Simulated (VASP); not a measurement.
# MgSe (P6_3mc) in VASP: further runs, part 3 of 4

VASP 6.6.1.

## (5) Electric field gradients, PBE (volume scaled by 0.99)

INCAR

```
  PREC = Accurate
  ENCUT = 520
  EDIFF = 1E-8
  ISMEAR = -1
  SIGMA = 0.01
  LREAL = F
  LASPH = T
  NELM = 120
  ALGO = Normal
  ISIF = 2
  LWAVE = F
  LCHARG = F
  GGA = PE
  LEFG = T
  NBANDS = 16
  GGA_COMPAT = F
```

KPOINTS

```
Automatic mesh
0
Gamma
  7 7 4
```

POSCAR

```
MgSe
1.0
    4.2073484884      0.0000000000      0.0000000000
   -2.1036742442      3.6436706736      0.0000000000
    0.0000000000      0.0000000000      6.7939192723
Mg Se
2 2
Direct
    0.6666666667      0.3333333333      0.4983122400
    0.3333333333      0.6666666667      0.9983122400
    0.6666666667      0.3333333333      0.8766877600
    0.3333333333      0.6666666667      0.3766877600
```

Potentials or basis: VASP PAW PBE potentials, release 64 (Mg, Se).

The run is started by

```bash
$ cat potpaw_PBE.64/Mg/POTCAR potpaw_PBE.64/Se/POTCAR > POTCAR
$ mpirun -np 1 vasp_std > vasp.out
```

OUTCAR:

```text
PREC = Accurate
   ENCUT = 520
   EDIFF = 1E-8
   ISMEAR = -1
   LREAL = F
   LASPH = T
   NELM = 120
   ISIF = 2
   GGA = PE

 ion  position               nearest neighbor table
   1  0.667  0.333  0.498-   4 2.57   4 2.57   4 2.57   3 2.57
   2  0.333  0.667  0.998-   3 2.57   3 2.57   3 2.57   4 2.57
   3  0.667  0.333  0.877-   2 2.57   2 2.57   2 2.57   1 2.57
   4  0.333  0.667  0.377-   1 2.57   1 2.57   1 2.57   2 2.57

  LATTYP: Found a hexagonal cell.
 ALAT       =     4.2073484884
 C/A-ratio  =     1.6147745524

  Lattice vectors:

 A1 = (   4.2073484884,   0.0000000000,   0.0000000000)
 A2 = (  -2.1036742442,   3.6436706736,   0.0000000000)
 A3 = (   0.0000000000,   0.0000000000,   6.7939192723)

Analysis of symmetry for initial positions (statically):
=====================================================================
 Subroutine PRICEL returns:
 Original cell was already a primitive cell.

 Routine SETGRP: Setting up the symmetry group for a
 hexagonal supercell.

 Subroutine GETGRP returns: Found 12 space group operations
 (whereof  6 operations were pure point group operations)
 out of a pool of 24 trial point group operations.

The static configuration has the point symmetry C_3v.
 The point group associated with its full space group is C_6v.

Analysis of symmetry for dynamics (positions and initial velocities):
=====================================================================
 Subroutine PRICEL returns:
 Original cell was already a primitive cell.

 Routine SETGRP: Setting up the symmetry group for a
 hexagonal supercell.

 Subroutine GETGRP returns: Found 12 space group operations
 (whereof  6 operations were pure point group operations)
 out of a pool of 24 trial point group operations.

The dynamic configuration has the point symmetry C_3v.
 The point group associated with its full space group is C_6v.

 Subroutine INISYM returns: Found 12 space group operations
 (whereof  6 operations are pure point group operations),
 and found     1 'primitive' translations

----------------------------------------------------------------------------------------

                                     Primitive cell

  volume of cell :     104.1521

  direct lattice vectors                    reciprocal lattice vectors
     4.207348488  0.000000000  0.000000000     0.237679385  0.137224257  0.000000000
    -2.103674244  3.643670674  0.000000000     0.000000000  0.274448513  0.000000000
     0.000000000  0.000000000  6.793919272     0.000000000  0.000000000  0.147190445

  length of vectors
     4.207348488  4.207348488  6.793919272     0.274448513  0.274448513  0.147190445

  position of ions in fractional coordinates (direct lattice)
     0.666666667  0.333333333  0.498312240
     0.333333333  0.666666667  0.998312240
     0.666666667  0.333333333  0.876687760
     0.333333333  0.666666667  0.376687760

  ion indices of the primitive-cell ions
   primitive index   ion index
[... 89 lines left out ...]
   EFERMI =   0.00;   METHOD = LEGACY
   ISMEAR =    -1;   SIGMA  =   0.01  broadening in eV -4-tet -1-fermi 0-gaus
   EFERMI_NEDOS =   21; number of points for ismear=-14 and -15
   IALGO  =     38    algorithm
   IMIX   =      4    mixing-type and parameters
     AMIX     =   0.40;   BMIX     =  1.00
     AMIX_MAG =   1.60;   BMIX_MAG =  1.00
  volume/ion in A,a.u.               =      26.04       175.71
  Fermi-wavevector in a.u.,A,eV,Ry     =   0.876783  1.656880 10.459459  0.768749
  Thomas-Fermi vector in A             =   1.996641
   LORBIT       =      0    0 simple, 1 ext, 2 COOP (PROOUT), +10 PAW based schemes
   GGA     = PE    functional components
   LHFCALC =     F    Hartree Fock is set to
   AEXX    =    0.0000 exact exchange contribution
   IVDW    =     0    specifies the selected vdW correction
   LEPSILON=     F    determine dielectric tensor
   LRPA    =     F    only Hartree local field effects (RPA)
 non-spin polarized calculation
  energy-cutoff  :      520.00
  volume of cell :      104.15
 maximum number of plane-waves:      2834
 NGX is ok and might be reduce to    32
   NGX = 15   NGY = 15   NGZ = 25

 number of electron      16.0000001 magnetization

 Free energy of the ion-electron system (eV)
  ---------------------------------------------------
  ext. energy  EPLUGINS =         0.00000000
  ---------------------------------------------------
  free energy    TOTEN  =       -15.04347279 eV

  energy without entropy =      -15.04347279  energy(sigma->0) =      -15.04347279

 E-fermi :   1.0281     XC(G=0):  -8.2099

 val. band max:        0.7873236168   @ k =   0.0000   0.0000   0.0000
 cond. band min:       3.4899908449   @ k =   0.0000   0.0000   0.0000
 fundamental gap:      2.7026672282
 Fermi energy:         1.0280812505

 k-point     1 :       0.0000    0.0000    0.0000
  band No.  band energies     occupation
      1     -10.9140      2.00000
      2     -10.3207      2.00000
      3      -2.5009      2.00000
      4       0.2816      2.00000
      5       0.2816      2.00000
      6       0.7258      2.00000
[... 433 lines left out ...]
      3      -2.1234      2.00000
      4      -2.1234      2.00000
      5      -1.0474      2.00000
      6      -1.0474      2.00000
[... 8 lines left out ...]
     15       9.2191      0.00000
     16       9.2191      0.00000

------------------------ aborting loop because EDIFF is reached ----------------------------------------

  FORCE on cell =-STRESS in cart. coord.  units (eV):
  Direction    XX          YY          ZZ          XY          YZ          ZX
  --------------------------------------------------------------------------------------
  -------------------------------------------------------------------------------------
  Total        1.0361618      1.0361618      1.0159250      0.0000000      0.0000000      0.0000000
  in kB       15.9393347     15.9393347     15.6280309      0.0000000      0.0000000      0.0000000
  external PRESSURE =      15.8355668 kB  Pullay stress =       0.0000000 kB

 VOLUME and BASIS-vectors are now :
 -----------------------------------------------------------------------------
  energy-cutoff  :      520.00
  volume of cell :      104.15
      direct lattice vectors                 reciprocal lattice vectors
     4.207348488  0.000000000  0.000000000     0.237679385  0.137224257  0.000000000
    -2.103674244  3.643670674  0.000000000     0.000000000  0.274448513  0.000000000
     0.000000000  0.000000000  6.793919272     0.000000000  0.000000000  0.147190445

 POSITION                                       TOTAL-FORCE (eV/Angst)
 -----------------------------------------------------------------------------------
      2.10367      1.21456      3.38549         0.000000      0.000000     -0.011381
     -0.00000      2.42911      6.78245         0.000000     -0.000000     -0.011381
      2.10367      1.21456      5.95615        -0.000000      0.000000      0.011381
     -0.00000      2.42911      2.55919         0.000000      0.000000      0.011381
 -----------------------------------------------------------------------------------
    total drift:                               -0.000000     -0.000000     -0.000154

  FREE ENERGIE OF THE ION-ELECTRON SYSTEM (eV)
  ---------------------------------------------------
  free  energy   TOTEN  =       -15.0434727922 eV

  energy  without entropy=      -15.0434727922  energy(sigma->0) =      -15.04347279

 Electric field gradients (V/A^2)
---------------------------------------------------------------------
 ion       V_xx      V_yy      V_zz      V_xy      V_xz      V_yz
---------------------------------------------------------------------
   1      -0.411    -0.411     0.822     0.000    -0.000     0.000
   2      -0.411    -0.411     0.822     0.000     0.000    -0.000
   3       0.429     0.429    -0.858    -0.000    -0.000     0.000
   4       0.429     0.429    -0.858    -0.000     0.000    -0.000
---------------------------------------------------------------------

 Electric field gradients after diagonalization (V/A^2)
 (convention: |V_zz| > |V_xx| > |V_yy|)
----------------------------------------------------------------------
 ion       V_xx      V_yy      V_zz     asymmetry (V_yy - V_xx)/ V_zz
----------------------------------------------------------------------
   1      -0.411    -0.411     0.822       0.000
   2      -0.411    -0.411     0.822       0.000
   3       0.429     0.429    -0.858       0.000
   4       0.429     0.429    -0.858       0.000
----------------------------------------------------------------------

           NMR quadrupolar parameters

 Cq : quadrupolar parameter    Cq=e*Q*V_zz/h
 eta: asymmetry parameters     (V_yy - V_xx)/ V_zz
 Q  : nuclear electric quadrupole moment in mb (millibarn)
----------------------------------------------------------------------
 ion       Cq(MHz)       eta       Q (mb)
----------------------------------------------------------------------
   1       0.002       0.000       1.000
   2       0.002       0.000       1.000
   3      -0.002       0.000       1.000
   4      -0.002       0.000       1.000
----------------------------------------------------------------------
```

OSZICAR:

```text
N       E                     dE             d eps       ncg     rms          rms(c)
DAV:   1     0.615759172111E+02    0.61576E+02   -0.56968E+03   768   0.791E+02
DAV:   2    -0.100092659953E+02   -0.71585E+02   -0.65766E+02  1104   0.128E+02
DAV:   3    -0.156754893912E+02   -0.56662E+01   -0.56435E+01  1056   0.395E+01
DAV:   4    -0.157322548395E+02   -0.56765E-01   -0.56759E-01   864   0.481E+00
DAV:   5    -0.157327827549E+02   -0.52792E-03   -0.52791E-03  1040   0.476E-01    0.425E+00
DAV:   6    -0.150990908131E+02    0.63369E+00   -0.81905E-01   856   0.398E+00    0.262E+00
DAV:   7    -0.150318124191E+02    0.67278E-01   -0.36389E-01   968   0.265E+00    0.139E+00
DAV:   8    -0.150435405016E+02   -0.11728E-01   -0.18338E-02   816   0.812E-01    0.432E-01
DAV:   9    -0.150431131609E+02    0.42734E-03   -0.48085E-04  1048   0.133E-01    0.233E-01
DAV:  10    -0.150434710166E+02   -0.35786E-03   -0.13876E-03   816   0.163E-01    0.579E-02
DAV:  11    -0.150434678699E+02    0.31467E-05   -0.12406E-04   952   0.543E-02    0.357E-02
DAV:  12    -0.150434728790E+02   -0.50091E-05   -0.29788E-05   904   0.254E-02    0.874E-03
DAV:  13    -0.150434729691E+02   -0.90092E-07   -0.72394E-07   984   0.424E-03    0.571E-03
DAV:  14    -0.150434727706E+02    0.19855E-06   -0.35166E-07   936   0.286E-03    0.898E-04
DAV:  15    -0.150434727853E+02   -0.14732E-07   -0.10274E-07   984   0.140E-03    0.504E-04
DAV:  16    -0.150434727922E+02   -0.68501E-08   -0.59613E-09   616   0.367E-04
   1 F= -.15043473E+02 E0= -.15043473E+02  d E =-.901674E-13
```

Run time: 49 s. Hardware: 1 thread of AMD EPYC 7R43 (Zen 3), shared host; peak memory 0.2 GiB.

What came out:

| Property | Result |
| --- | --- |
| Free energy | -15.0435 eV |
| Pressure | 1.6 GPa |
| Largest force | 0.011 eV/Å |
| Band gap on the k mesh | 2.70 eV, direct |

Forces on the atoms (eV/Å):
```
Mg   0.000  0.000 -0.011
Mg   0.000  0.000 -0.011
Se   0.000  0.000  0.011
Se   0.000  0.000  0.011
```

Electric field gradients, principal values (V/Å²):
```
atom   least  middle  greatest (by size)
1 Mg  -0.411  -0.411               0.822
2 Mg  -0.411  -0.411               0.822
3 Se   0.429   0.429              -0.858
4 Se   0.429   0.429              -0.858
```

Caveat: without QUAD_EFG the Cq values of the log hold for a quadrupole moment of 1 mb, not for the nuclei.

(Continued in part 4 of 4.)
